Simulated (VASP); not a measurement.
**ScInF6: relaxation of cell and atoms with PBE**

The system is ScInF6.

```
Sc In F
1.0
     0.00000    4.12345    4.12345
     4.12345    0.00000    4.12345
     4.12345    4.12345    0.00000
Sc In F
1 1 6
Direct
  0.50000 0.50000 0.50000
  0.00000 0.00000 0.00000
  0.74580 0.25420 0.25420
  0.25420 0.74580 0.74580
  0.25420 0.74580 0.25420
  0.74580 0.25420 0.74580
  0.25420 0.25420 0.74580
  0.74580 0.74580 0.25420
```

The cell was generated, and may not be a known phase.

```json
{
  "Program": "VASP 6.6.1",
  "Task": "relaxation of cell and atoms",
  "Functional": "PBE",
  "Potentials or basis": "VASP PAW PBE potentials, release 64 (Sc_sv, In_d, F)",
  "Cutoff": "600 eV",
  "k mesh": "6 × 6 × 6",
  "Occupations": "gaussian, width 0.02 eV",
  "Spin": "no spin polarisation",
  "Dipole correction": "no",
  "Further INCAR settings": "ALGO = Normal; EDIFF = 1e-07; IBRION = 2; EDIFFG = -0.01; NSW = 100; ISIF = 3"
}
```

* Relaxed volume: 17.61 Å³/atom
* Relaxed cell: a = 5.840 Å, b = 5.840 Å, c = 5.840 Å, α = 60.00°, β = 60.00°, γ = 60.00°
* Space group after relaxing (to 0.1 Å): Fm-3m (No. 225)
* Energy gained by relaxing: 0.1 meV/atom
* Ionic steps: 3
* Pressure after relaxing: 0.0 GPa
* Band gap on the k mesh: 5.71 eV

Forces on the atoms (eV/Å):
```
Sc   0.000  0.000  0.000
In   0.000  0.000  0.000
F   -0.002  0.000  0.000
F    0.002  0.000  0.000
F    0.000 -0.002  0.000
F    0.000  0.002  0.000
F    0.000  0.000 -0.002
F    0.000  0.000  0.002
```

The path:
| step | energy change (eV) | largest force (eV/Å) | pressure (GPa) | volume (Å³) |
| --- | --- | --- | --- | --- |
| 1 | 0.0000 | 0.0240 | 0.38 | 140.22 |
| 2 | -0.0007 | 0.0064 | -0.14 | 141.08 |
| 3 | -0.0008 | 0.0021 | -0.01 | 140.84 |

Final structure:
```yaml
crystal:
  lattice:
    - [0.00000, 4.12956, 4.12956]
    - [4.12956, 0.00000, 4.12956]
    - [4.12956, 4.12956, 0.00000]
  atoms:
    - { symbol: Sc, position: [0.50000, 0.50000, 0.50000] }
    - { symbol: In, position: [0.00000, 0.00000, 0.00000] }
    - { symbol: F, position: [0.74591, 0.25409, 0.25409] }
    - { symbol: F, position: [0.25409, 0.74591, 0.74591] }
    - { symbol: F, position: [0.25409, 0.74591, 0.25409] }
    - { symbol: F, position: [0.74591, 0.25409, 0.74591] }
    - { symbol: F, position: [0.25409, 0.25409, 0.74591] }
    - { symbol: F, position: [0.74591, 0.74591, 0.25409] }
```

Levels at points of the mesh, in eV from the valence-band top:
```
           k point  band 29  band 30  band 31  band 32  band 33  band 34  band 35  band 36  band 37  band 38
(0.00, 0.00, 0.00)    -0.51    -0.51     0.00     0.00     0.00     5.71     6.85     6.85     6.85     9.01
(0.50, 0.00, 0.00)    -0.37    -0.30    -0.30    -0.28    -0.24     6.80     6.82     6.87     6.87     8.57
(0.50, 0.50, 0.00)    -0.53    -0.53    -0.51    -0.51     0.00     5.79     6.86     6.93     6.93     9.03
```

Wall time 2 min on 1 thread of Intel(R) Xeon(R) 6975P-C (Granite Rapids), with other jobs on the host, peak memory 0.39 GiB.

Caveat: spin-orbit coupling is left out, which moves the levels of the heavy elements. A k mesh can miss the band edges.
